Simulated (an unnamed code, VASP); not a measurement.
**Li2H7 in VASP and in the unnamed code**

```
CELL_PARAMETERS angstrom
2.04690 -3.59818 0.00000
2.04690 3.59818 0.00000
-1.52586 0.00000 5.28983
ATOMIC_POSITIONS crystal
Li 0.89343 0.89343 0.22834
Li 0.10657 0.10657 0.77166
H 0.00000 0.50000 0.50000
H 0.50000 0.00000 0.50000
H 0.53641 0.20709 0.15513
H 0.46359 0.79291 0.84487
H 0.79291 0.46359 0.84487
H 0.20709 0.53641 0.15513
H 0.50000 0.50000 0.50000
```

Change from the starting cell: species swapped into the Hf2Ni7 type (C2/m, No. 12).

Alike in both runs: task single point; functional PBE; k mesh 6 × 6 × 4; occupations gaussian, width 0.1 eV; no spin polarisation.

```csv
,VASP,unnamed code
version,VASP 6.6.1,unnamed code
potentials or method,"VASP PAW PBE potentials, release 64 (Li_sv, H)","scalar-relativistic, plane waves, PAW"
plane-wave cutoff (eV),520,420
valence electrons in the cell,13,13
```

```tsv
	VASP	unnamed code	unnamed code less VASP
gap on the k mesh at the Fermi level (eV)	none	none	-
rms of the force components (eV/Å)	0.097	0.096	-0.0006
```

Atom by atom the forces differ by 0.001 eV/Å (rms over components). A gap of «none» marks a metal or a gap that the smearing closes.

Noted on VASP's run: the cutoff is under 1.25 times that of the potentials, so the pressure is a little rough.

Cost of the runs:

|  | VASP | unnamed code |
| --- | --- | --- |
| wall time | not given | 1.9 s |
| run on | 1 core | 1 thread |
| processor | AMD EPYC 9R45 (Zen 5) | Intel Xeon 6975P-C (Granite Rapids) |
| launch command | `mpirun -np 1 vasp_std > vasp.out` | `dft run input.yaml --threads 1 --pin off --max-ram 2560MiB --backend cpu --events-out ev --progress --plain --runs-dir out` |

Each time is that of a single run on a shared host, so it is rough. A run may also have computed things that aren't shown. The unnamed code was a development build.
